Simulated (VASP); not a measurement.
Input of a VASP 6.6.1 run:

Contents of INCAR:

```
SYSTEM = SiO2
ALGO     = Normal         ! electronic algorithm
EDIFF    = 1E-8           ! SCF threshold, eV
ENCUT    = 520            ! plane-wave cutoff, eV
GGA      = PS             ! functional
IBRION   = 8              ! ionic algorithm
ISIF     = 2              ! what is computed and relaxed
ISMEAR   = 0              ! smearing method
LASPH    = .TRUE.         ! aspherical terms in the spheres
LCHARG   = .TRUE.         ! write CHGCAR
LEPSILON = .TRUE.         ! dielectric tensor by DFPT
LREAL    = .FALSE.        ! projectors in reciprocal space
LWAVE    = .FALSE.        ! write WAVECAR
NELM     = 100            ! most SCF steps
NSW      = 1              ! ionic steps
PREC     = Accurate       ! precision mode
SIGMA    = 0.01           ! smearing width, eV
```

Contents of KPOINTS:

```
k-points
0
G
  6 6 6
  0 0 0
```

File POSCAR:

```
SiO2
1.0
   -2.4932919071      2.4932919071      3.6700569619
    2.4932919071     -2.4932919071      3.6700569619
    2.4932919071      2.4932919071     -3.6700569619
Si O
2 4
Direct
    0.0000000000      0.0000000000      0.0000000000
    0.7500000000      0.2500000000      0.5000000000
    0.9704338103      0.6250000000      0.8454338103
    0.3750000000      0.2204338103      0.3454338103
    0.7795661897      0.1250000000      0.1545661897
    0.8750000000      0.0295661897      0.6545661897
```

Potentials or basis: VASP PAW PBE potentials, release 64 (Si, O).

The run is started by

```sh
$ cat potpaw_PBE.64/Si/POTCAR potpaw_PBE.64/O/POTCAR > POTCAR
$ mpirun -np 1 vasp_std > vasp.out
```

(1) What does it give for the electronic dielectric tensor (diagonal)?

(2) Predict the Born charges (mean of the diagonal).

(3) Predict the highest phonon frequency at Γ, LO-TO splitting left out.

## Answers

(1) 2.22, 2.22, 2.23.

(2) Si +3.30; O -1.65 e.

(3) 1112 cm⁻¹.

Time and hardware: the PBEsol phonon run behind this took 17 min on one MPI rank of Intel Xeon 6975P-C (Granite Rapids). The host was shared, so the time is rough.
